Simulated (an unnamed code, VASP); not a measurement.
## Li2O in VASP and in the unnamed code

```
Li O
1.0
     0.00000    2.17332    2.60799
     2.17332    0.00000    2.60799
     2.17332    2.17332    0.00000
Li O
2 1
Cartesian
  1.0867 1.0867 1.3040
  3.2600 3.2600 3.9120
  0.0000 0.0000 0.0000
```

Alike in both runs: task single point; functional PBE; k mesh 10 × 10 × 10; occupations gaussian, width 0.05 eV; no spin polarisation.

|  | VASP | unnamed code |
| --- | --- | --- |
| version | VASP 6.6.1 | unnamed code |
| potentials or method | VASP PAW PBE potentials, release 64 (Li_sv, O) | scalar-relativistic, plane waves, PAW |
| plane-wave cutoff (eV) | 750 | 420 |
| valence electrons in the cell | 12 | 12 |

|  | VASP | unnamed code | unnamed code less VASP |
| --- | --- | --- | --- |
| gap on the k mesh at the Fermi level (eV) | 4.46 | 4.47 | +0.012 |
| least direct gap on the mesh (eV) | 4.98 | 4.98 | -0.002 |
| pressure (GPa) | 0.0 | 0.3 | +0.35 |
| traceless stress, the component that is largest in VASP (GPa) | -25.97 | -25.98 | -0.011 |

How long it took:

- unnamed code: 2.4 s of wall time on 1 thread of an Arm Neoverse N1, started by `dft run input.yaml --threads 1 --pin off --max-ram 2560MiB --backend cpu --events-out ev --progress --plain --runs-dir out`.

Each run was timed once on a shared host, so it is rough. A run may also have computed things that aren't shown. The unnamed code was a development build. These times show the scale of the cost.
